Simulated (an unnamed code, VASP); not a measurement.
**Two plane-wave programs on Ti2OsC6**

```
Ti Os C
1.0
     0.00000    3.98540    3.98540
     3.98540    0.00000    3.98540
     3.98540    3.98540    0.00000
Ti Os C
2 1 6
Direct
  0.25000 0.25000 0.25000
  0.75000 0.75000 0.75000
  0.50000 0.50000 0.50000
  0.71693 0.28307 0.28307
  0.28307 0.71693 0.71693
  0.28307 0.71693 0.28307
  0.71693 0.28307 0.71693
  0.28307 0.28307 0.71693
  0.71693 0.71693 0.28307
```

Alike in both runs: task relaxation of cell and atoms; functional PBE; k mesh 4 × 4 × 4; occupations gaussian, width 0.1 eV; no spin polarisation.

|  | VASP | unnamed code |
| --- | --- | --- |
| version | VASP 6.6.1 | unnamed code |
| potentials or method | VASP PAW PBE potentials, release 64 (Ti_sv, Os, C) | scalar-relativistic, plane waves, PAW |
| plane-wave cutoff (eV) | 600 | 420 |
| valence electrons in the cell | 56 | 64 |

|  | VASP | unnamed code | unnamed code less VASP |
| --- | --- | --- | --- |
| gap on the k mesh at the Fermi level, each at its own relaxed structure (eV) | none | none | - |
| relaxed volume (Å³/atom) | 8.40 | 8.37 | -0.027 |
| relaxed length of the cell vector where the two differ most in proportion (Å) | 4.746 | 4.740 | -0.0052 |

A gap of «none» marks a metal or a gap that the smearing closes. VASP's potentials hold 56 valence electrons a cell and the unnamed code's 64, so a difference there can come from the potentials and not from the codes.

Neither program's run includes spin-orbit coupling. Noted on VASP's run: the volume moved by over 15 %.

Run times:

|  | VASP | unnamed code |
| --- | --- | --- |
| wall time | not given | 15 s |
| run on | 1 core | 1 thread |
| processor | AMD EPYC 9R45 (Zen 5) | Intel Xeon 6975P-C (Granite Rapids) |
| launch command | `mpirun -np 1 vasp_std > vasp.out` | `dft run input.yaml --threads 1 --pin off --max-ram 2048MiB --backend cpu --events-out ev --progress --plain --runs-dir out` |

Each run was timed once on a shared host, so it is rough. The unnamed code's time covers its whole relaxation, of 9 steps. The unnamed code was a development build. These times show the scale of the cost.
